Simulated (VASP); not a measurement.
# MgSe (v.bB) (F-43m) in VASP: single point with PBEsol

Aim: the single point of MgSe (v.bB) with PBEsol.

Program: VASP 6.6.1. These are calculated values, not measurements. Logs are shortened: lines on timing, memory, paths and dates and some standing lists are left out, and cuts for length are marked.

**1. The cell of the first run**

The structure is cubic, space group F-43m (No. 216). Conventional cell: a = 5.937 Å, b = 5.937 Å, c = 5.937 Å, α = 90.00°, β = 90.00°, γ = 90.00°. Within 3.4 Å of Mg (site symmetry -43m) lie 4 Se at 2.57 Å. Within 3.4 Å of Se (site symmetry -43m) lie 4 Mg at 2.57 Å.

**2. Single point, PBEsol**

Input file INCAR:

```
PREC = Accurate ; ENCUT = 600
EDIFF = 1E-6 ; ISMEAR = 0
SIGMA = 0.02 ; LREAL = F
LASPH = T ; NELM = 120
ALGO = Normal ; ISIF = 2
LWAVE = F ; LCHARG = F
GGA = PS ; NBANDS = 11
GGA_COMPAT = F
```

Input file KPOINTS:

```
Automatic mesh
0
Gamma
  8 8 8
```

Input file POSCAR:

```
MgSe
1.0
    0.0000000000      2.9684320545      2.9684320545
    2.9684320545      0.0000000000      2.9684320545
    2.9684320545      2.9684320545      0.0000000000
Mg Se
1 1
Direct
    0.0000000000      0.0000000000      0.0000000000
    0.2500000000      0.2500000000      0.2500000000
```

Potentials or basis: VASP PAW PBE potentials, release 64 (Mg, Se).

Launch:

```sh
$ cat potpaw_PBE.64/Mg/POTCAR potpaw_PBE.64/Se/POTCAR > POTCAR
$ mpirun -np 1 vasp_std > vasp.out
```

OUTCAR:

```text
PREC = Accurate
   ENCUT = 600
   EDIFF = 1E-6
   ISMEAR = 0
   LREAL = F
   LASPH = T
   NELM = 120
   ISIF = 2
   GGA = PS

 ion  position               nearest neighbor table
   1  0.000  0.000  0.000-   2 2.57   2 2.57   2 2.57   2 2.57
   2  0.250  0.250  0.250-   1 2.57   1 2.57   1 2.57   1 2.57

  LATTYP: Found a face centered cubic cell.
 ALAT       =     5.9368641090

  Lattice vectors:

 A1 = (   0.0000000000,   2.9684320545,   2.9684320545)
 A2 = (   2.9684320545,   0.0000000000,   2.9684320545)
 A3 = (   2.9684320545,   2.9684320545,   0.0000000000)

Analysis of symmetry for initial positions (statically):
=====================================================================
 Subroutine PRICEL returns:
 Original cell was already a primitive cell.

 Routine SETGRP: Setting up the symmetry group for a
 face centered cubic supercell.

 Subroutine GETGRP returns: Found 24 space group operations
 (whereof 24 operations were pure point group operations)
 out of a pool of 48 trial point group operations.

The static configuration has the point symmetry T_d .

Analysis of symmetry for dynamics (positions and initial velocities):
=====================================================================
 Subroutine PRICEL returns:
 Original cell was already a primitive cell.

 Routine SETGRP: Setting up the symmetry group for a
 face centered cubic supercell.

 Subroutine GETGRP returns: Found 24 space group operations
 (whereof 24 operations were pure point group operations)
 out of a pool of 48 trial point group operations.

The dynamic configuration has the point symmetry T_d .

 Subroutine INISYM returns: Found 24 space group operations
 (whereof 24 operations are pure point group operations),
 and found     1 'primitive' translations

----------------------------------------------------------------------------------------

                                     Primitive cell

  volume of cell :      52.3132

  direct lattice vectors                    reciprocal lattice vectors
     0.000000000  2.968432055  2.968432055    -0.168439092  0.168439092  0.168439092
     2.968432055  0.000000000  2.968432055     0.168439092 -0.168439092  0.168439092
     2.968432055  2.968432055  0.000000000     0.168439092  0.168439092 -0.168439092

  length of vectors
     4.197996870  4.197996870  4.197996870     0.291745065  0.291745065  0.291745065

  position of ions in fractional coordinates (direct lattice)
     0.000000000  0.000000000  0.000000000
     0.250000000  0.250000000  0.250000000

  ion indices of the primitive-cell ions
   primitive index   ion index
                 1           1
                 2           2

----------------------------------------------------------------------------------------

 KPOINTS: Automatic mesh

Automatic generation of k-mesh.
 Grid dimensions read from file:
 generate k-points for:    8    8    8

 Generating k-lattice:

  Cartesian coordinates                     Fractional coordinates (reciprocal lattice)
    -0.021054887  0.021054887  0.021054887     0.125000000  0.000000000  0.000000000
     0.021054887 -0.021054887  0.021054887     0.000000000  0.125000000  0.000000000
     0.021054887  0.021054887 -0.021054887     0.000000000  0.000000000  0.125000000

  Length of vectors
     0.036468133  0.036468133  0.036468133

  Shift w.r.t. Gamma in fractional coordinates (k-lattice)
     0.000000000  0.000000000  0.000000000

 Subroutine IBZKPT returns following result:
 ===========================================

 Found     29 irreducible k-points:

 Following reciprocal coordinates:
            Coordinates               Weight
  0.000000  0.000000  0.000000      1.000000
  0.125000  0.000000  0.000000      8.000000
  0.250000  0.000000  0.000000      8.000000
  0.375000  0.000000  0.000000      8.000000
  0.500000  0.000000  0.000000      4.000000
  0.125000  0.125000  0.000000      6.000000
[... 16 lines left out ...]
  0.500000  0.250000  0.125000     48.000000
 -0.375000  0.250000  0.125000     24.000000
 [... further k-points ...]
   k-points           NKPTS =     29   k-points in BZ     NKDIM =     29   number of bands    NBANDS=     11
   number of dos      NEDOS =    301   number of ions     NIONS =      2
   total plane-waves  NPLWV =  46656
   dimension x,y,z NGX =    36 NGY =   36 NGZ =   36
   dimension x,y,z NGXF=    72 NGYF=   72 NGZF=   72
   ions per type =               1   1
   NGX,Y,Z   is equivalent  to a cutoff of  14.26, 14.26, 14.26 a.u.
   NGXF,Y,Z  is equivalent  to a cutoff of  28.51, 28.51, 28.51 a.u.
 SYSTEM =  unknown system
   PREC   = accura    normal or accurate (medium, high low for compatibility)
   ISTART =      0    job   : 0-new  1-cont  2-samecut
   ICHARG =      2    charge: 1-file 2-atom 10-const
   ISPIN  =      1    spin polarized calculation?
   LNONCOLLINEAR =      F non collinear calculations
   LSORBIT =      F    spin-orbit coupling
   LASPH  =      T    aspherical Exc in radial PAW
   ENCUT  =  600.0 eV  44.10 Ry    6.64 a.u.   8.38  8.38  8.38*2*pi/ulx,y,z
   NELM   =    120;   NELMIN=  2; NELMDL= -5     # of ELM steps
   EDIFF  = 0.1E-05   stopping-criterion for ELM
   LREAL  =      F    real-space projection
[... 7 lines left out ...]
   TEBEG  =    0.0;   TEEND  =   0.0 temperature during run
   PSTRESS=    0.0 pullay stress
   NELECT =       8.0000    total number of electrons
   NUPDOWN=      -1.0000    fix difference up-down
   EMIN   =  10.00;   EMAX   =-10.00  energy-range for DOS
   EFERMI =   0.00;   METHOD = LEGACY
   ISMEAR =     0;   SIGMA  =   0.02  broadening in eV -4-tet -1-fermi 0-gaus
   EFERMI_NEDOS =   21; number of points for ismear=-14 and -15
   IALGO  =     38    algorithm
   IMIX   =      4    mixing-type and parameters
     AMIX     =   0.40;   BMIX     =  1.00
     AMIX_MAG =   1.60;   BMIX_MAG =  1.00
  volume/ion in A,a.u.               =      26.16       176.51
  Fermi-wavevector in a.u.,A,eV,Ry     =   0.875456  1.654372 10.427824  0.766423
  Thomas-Fermi vector in A             =   1.995129
   LORBIT       =      0    0 simple, 1 ext, 2 COOP (PROOUT), +10 PAW based schemes
   GGA     = PS    functional components
   LHFCALC =     F    Hartree Fock is set to
   AEXX    =    0.0000 exact exchange contribution
   IVDW    =     0    specifies the selected vdW correction
   LEPSILON=     F    determine dielectric tensor
   LRPA    =     F    only Hartree local field effects (RPA)
 non-spin polarized calculation
 Gauss-broadening in eV      SIGMA  =   0.02
  energy-cutoff  :      600.00
  volume of cell :       52.31
 maximum number of plane-waves:      1807
 NGX is ok and might be reduce to    36
   NGX = 17   NGY = 17   NGZ = 17

 number of electron       8.0000000 magnetization

 Free energy of the ion-electron system (eV)
  ---------------------------------------------------
  ext. energy  EPLUGINS =         0.00000000
  ---------------------------------------------------
  free energy    TOTEN  =        -8.00604603 eV

  energy without entropy =       -8.00604603  energy(sigma->0) =       -8.00604603

 E-fermi :   0.7133     XC(G=0):  -8.3733

 val. band max:        0.6099504368   @ k =   0.0000   0.0000   0.0000
 cond. band min:       3.1324202061   @ k =   0.0000   0.0000   0.0000
 fundamental gap:      2.5224697693
 Fermi energy:         0.7132784201

 k-point     1 :       0.0000    0.0000    0.0000
  band No.  band energies     occupation
      1     -11.0303      2.00000
      2       0.6100      2.00000
      3       0.6100      2.00000
      4       0.6100      2.00000
      5       3.1324      0.00000
      6       7.6793      0.00000
      7       7.6793      0.00000
      8       7.6793      0.00000
      9      10.8690      0.00000
     10      10.8690      0.00000
     11      12.1808      0.00000

 k-point     2 :       0.1250    0.0000    0.0000
  band No.  band energies     occupation
      1     -10.9562      2.00000
      2      -0.1859      2.00000
      3       0.5488      2.00000
      4       0.5488      2.00000
      5       3.8901      0.00000
      6       7.5071      0.00000
      7       7.8551      0.00000
      8       7.8551      0.00000
      9      10.3051      0.00000
     10      10.3051      0.00000
     11      12.1439      0.00000

 k-point     3 :       0.2500    0.0000    0.0000
  band No.  band energies     occupation
      1     -10.7660      2.00000
      2      -1.4040      2.00000
      3       0.4118      2.00000
      4       0.4118      2.00000
      5       4.6991      0.00000
      6       7.7041      0.00000
      7       7.9311      0.00000
      8       7.9311      0.00000
      9      10.2831      0.00000
     10      10.2831      0.00000
     11      11.3349      0.00000

 k-point     4 :       0.3750    0.0000    0.0000
  band No.  band energies     occupation
      1     -10.5562      2.00000
      2      -2.3149      2.00000
      3       0.2877      2.00000
      4       0.2877      2.00000
      5       4.8000      0.00000
      6       7.6271      0.00000
      7       7.6271      0.00000
      8       8.4127      0.00000
      9      11.3692      0.00000
     10      11.5390      0.00000
     11      11.5390      0.00000
[... 239 lines left out ...]
 k-point    22 :       0.3750    0.2500    0.1250
  band No.  band energies     occupation
      1     -10.6193      2.00000
      2      -1.6204      2.00000
      3      -0.3195      2.00000
      4       0.1836      2.00000
      5       5.6170      0.00000
      6       6.6409      0.00000
      7       7.4774      0.00000
      8       8.9723      0.00000
      9       9.6199      0.00000
     10      12.1805      0.00000
     11      13.7715      0.00000

 k-point    23 :       0.5000    0.2500    0.1250
  band No.  band energies     occupation
      1     -10.4458      2.00000
      2      -2.1100      2.00000
      3      -0.6937      2.00000
      4      -0.0084      2.00000
      5       5.8915      0.00000
      6       6.5792      0.00000
      7       7.7877      0.00000
      8       8.9196      0.00000
      9      10.6696      0.00000
     10      12.7554      0.00000
     11      13.6998      0.00000

 k-point    24 :      -0.3750    0.2500    0.1250
  band No.  band energies     occupation
      1     -10.3695      2.00000
      2      -2.3166      2.00000
      3      -0.8066      2.00000
      4      -0.1093      2.00000
      5       5.9561      0.00000
      6       6.3334      0.00000
      7       8.6522      0.00000
      8       8.8735      0.00000
      9      10.8105      0.00000
     10      12.4274      0.00000
     11      14.0034      0.00000

 [... further k-points ...]
[... 5 lines left out ...]
  --------------------------------------------------------------------------------------
  -------------------------------------------------------------------------------------
  Total        0.0009337      0.0009337      0.0009337     -0.0000000     -0.0000000      0.0000000
  in kB        0.0285972      0.0285972      0.0285972     -0.0000000     -0.0000000      0.0000000
  external PRESSURE =       0.0285972 kB  Pullay stress =       0.0000000 kB

 VOLUME and BASIS-vectors are now :
 -----------------------------------------------------------------------------
  energy-cutoff  :      600.00
  volume of cell :       52.31
      direct lattice vectors                 reciprocal lattice vectors
     0.000000000  2.968432055  2.968432055    -0.168439092  0.168439092  0.168439092
     2.968432055  0.000000000  2.968432055     0.168439092 -0.168439092  0.168439092
     2.968432055  2.968432055  0.000000000     0.168439092  0.168439092 -0.168439092

 POSITION                                       TOTAL-FORCE (eV/Angst)
 -----------------------------------------------------------------------------------
      0.00000      0.00000      0.00000         0.000000     -0.000000     -0.000000
      1.48422      1.48422      1.48422        -0.000000      0.000000      0.000000
 -----------------------------------------------------------------------------------
    total drift:                                0.000000      0.000000      0.000000

  FREE ENERGIE OF THE ION-ELECTRON SYSTEM (eV)
  ---------------------------------------------------
  free  energy   TOTEN  =        -8.0060460275 eV

  energy  without entropy=       -8.0060460275  energy(sigma->0) =       -8.00604603
```

Wall time 11 s (1 thread of Intel Xeon 6975P-C (Granite Rapids), shared host); peak memory 0.21 GiB.

Results:

* Free energy: -8.0060 eV
* Pressure: 0.0 GPa
* Band gap on the k mesh: 2.52 eV, direct

Caveat: the PAW data sets were made with another functional, which shifts forces and pressure a little. PBEsol gaps usually lie below the measured ones, often by a third to a half.
